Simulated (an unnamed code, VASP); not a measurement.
## TaN in VASP and in the unnamed code

```
Ta N
1.0
     0.00000    1.98834    2.17900
     2.36966    0.00000    2.17900
     2.36966    1.98834    0.00000
Ta N
1 1
Direct
  0.50000 0.50000 0.50000
  0.00000 0.00000 0.00000
```

Change from the starting cell: strain +0.0875 x Voigt [1, -1, 0, 0, 0, 0], atoms carried along.

Alike in both runs: task single point; functional PBEsol; k mesh 18 × 18 × 18; occupations gaussian, width 0.15 eV; no spin polarisation.

|  | VASP | unnamed code |
| --- | --- | --- |
| version | VASP 6.6.1 | unnamed code |
| potentials or method | VASP PAW PBE potentials, release 64 (Ta_pv, N) | scalar-relativistic, plane waves, PAW |
| plane-wave cutoff (eV) | 520 | 420 |
| valence electrons in the cell | 16 | 18 |

The unnamed code gave:

* gap on the k mesh at the Fermi level (eV): none
* pressure (GPa): 28.9
* traceless stress, the component that is largest in VASP (GPa): 67.85

Task: What did VASP give for the same quantities?

Result: gap on the k mesh at the Fermi level (eV): none; pressure (GPa): 30.2; traceless stress, the component that is largest in VASP (GPa): 68.73.

VASP's potentials were made for PBE, not for PBEsol. A gap of «none» marks a metal or a gap that the smearing closes. Both programs put the cell under a high pressure, so it lies far from rest at this level. VASP's potentials hold 16 valence electrons a cell and the unnamed code's 18, so a difference there can come from the potentials and not from the codes.

Neither program's run includes spin-orbit coupling.

Time and hardware:

- unnamed code: 12 s of wall time on 1 thread of an Intel Xeon Platinum 8488C (Sapphire Rapids), started by `dft run input.yaml --threads 1 --pin off --max-ram 2560MiB --backend cpu --events-out ev --progress --plain --runs-dir out`.

Each time is that of a single run on a shared host, so it is rough. A time includes anything else that the run computed. The unnamed code was a development build. These times show the scale of the cost.
